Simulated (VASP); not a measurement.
InAgTe2:

```
CELL_PARAMETERS angstrom
-3.23360 3.23360 6.31655
3.23360 -3.23360 6.31655
3.23360 3.23360 -6.31655
ATOMIC_POSITIONS crystal
In 0.50000 0.50000 0.00000
In 0.25000 0.75000 0.50000
Ag 0.00000 0.00000 0.00000
Ag 0.75000 0.25000 0.50000
Te 0.37500 0.38680 0.51180
Te 0.61320 0.12500 0.98820
Te 0.87500 0.86320 0.48820
Te 0.13680 0.62500 0.01180
```

| Property | Result |
| --- | --- |
| Program | VASP 6.6.1 |
| Task | relaxation of cell and atoms |
| Functional | PBE |
| Potentials or basis | VASP PAW PBE potentials, release 64 (In_d, Ag, Te) |
| Cutoff | 500 eV |
| k mesh | 6 × 6 × 6 |
| Occupations | fermi-dirac, width 0.02 eV |
| Spin | no spin polarisation |

At the start: pressure 3.2 GPa; volume 33.02 Å³/atom.

Task: How do energy, volume and symmetry change on relaxing?

Result: Over 10 steps the energy falls by 42.9 meV/atom and the volume is 35.02 Å³/atom (+6.1 %); space group I-42d (No. 122, to 0.1 Å) before and after.

Step by step:
| step | energy change (eV) | largest force (eV/Å) | pressure (GPa) | volume (Å³) |
| --- | --- | --- | --- | --- |
| 1 | 0.0000 | 0.9113 | 3.24 | 264.19 |
| 2 | -0.2620 | 0.3250 | -0.95 | 290.59 |
| 3 | -0.2706 | 0.4035 | -0.41 | 286.18 |
| 4 | -0.3051 | 0.2974 | -0.27 | 284.14 |
| 5 | -0.3410 | 0.0406 | 0.12 | 279.54 |
| 6 | -0.3412 | 0.0194 | 0.15 | 279.18 |
| 7 | -0.3422 | 0.0118 | -0.09 | 280.87 |
| 8 | -0.3422 | 0.0065 | -0.04 | 280.58 |
| 9 | -0.3428 | 0.0060 | -0.02 | 280.45 |
| 10 | -0.3433 | 0.0050 | 0.01 | 280.18 |

Final structure:
```
In Ag Te
1.0
    -3.28438    3.28438    6.49342
     3.28438   -3.28438    6.49342
     3.28438    3.28438   -6.49342
In Ag Te
2 2 4
Direct
  0.50000 0.50000 0.00000
  0.25000 0.75000 0.50000
  0.00000 0.00000 0.00000
  0.75000 0.25000 0.50000
  0.37500 0.36914 0.49414
  0.63086 0.12500 0.00586
  0.87500 0.88086 0.50586
  0.11914 0.62500 0.99414
```

The PBE cell relaxation behind this (8 atoms in its input) needed 96 min of wall time on one MPI rank of virtual AMD Turin. Launch command: `mpirun -np 1 vasp_std > vasp.out`. The host was shared with other jobs.
